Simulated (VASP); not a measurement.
Pb, 2 atoms in the cell. Symmetry: C2/m, No. 12, monoclinic system. The conventional cell has a = 6.077 Å, b = 3.501 Å, c = 6.452 Å, α = 90.00°, β = 109.14°, γ = 90.00°. Pb (site symmetry m) has 10 Pb at 3.34 to 3.51 Å within 4.4 Å. 

```yaml
Program: VASP 6.6.1
Task: single point
Functional: HSE06
Potentials_or_basis: VASP PAW PBE potentials, release 64 (Pb_d)
Cutoff: 520 eV
k_mesh: 6 × 6 × 4
Occupations: fermi-dirac, width 0.05 eV
Spin: no spin polarisation
Dipole_correction: no
Grid_for_exact_exchange_PRECFOCK: Normal
Further_INCAR_settings: ALGO = Normal; EDIFF = 1e-07; NBANDS = 21
Share_of_exact_exchange: 0.25
Screening_parameter: 0.2079 1/Å
```

Potentials or basis: VASP PAW PBE potentials, release 64 (Pb_d).

Launch:

```console
$ cat potpaw_PBE.64/Pb_d/POTCAR > POTCAR
$ cp INCAR.step1 INCAR
$ mpirun -np 4 vasp_std > vasp.out
$ cp INCAR.step2 INCAR
$ mpirun -np 4 vasp_std > vasp.out
```

Hardware: 4 MPI ranks on Intel(R) Xeon(R) Platinum 8488C (Sapphire Rapids) (shared host).

Question: How long does it take, and how much memory?

Answer: Run time: 84 min on 4 MPI ranks on Intel(R) Xeon(R) Platinum 8488C (Sapphire Rapids), on a shared host, peak memory 0.35 GiB a rank. Counts: k points 47.
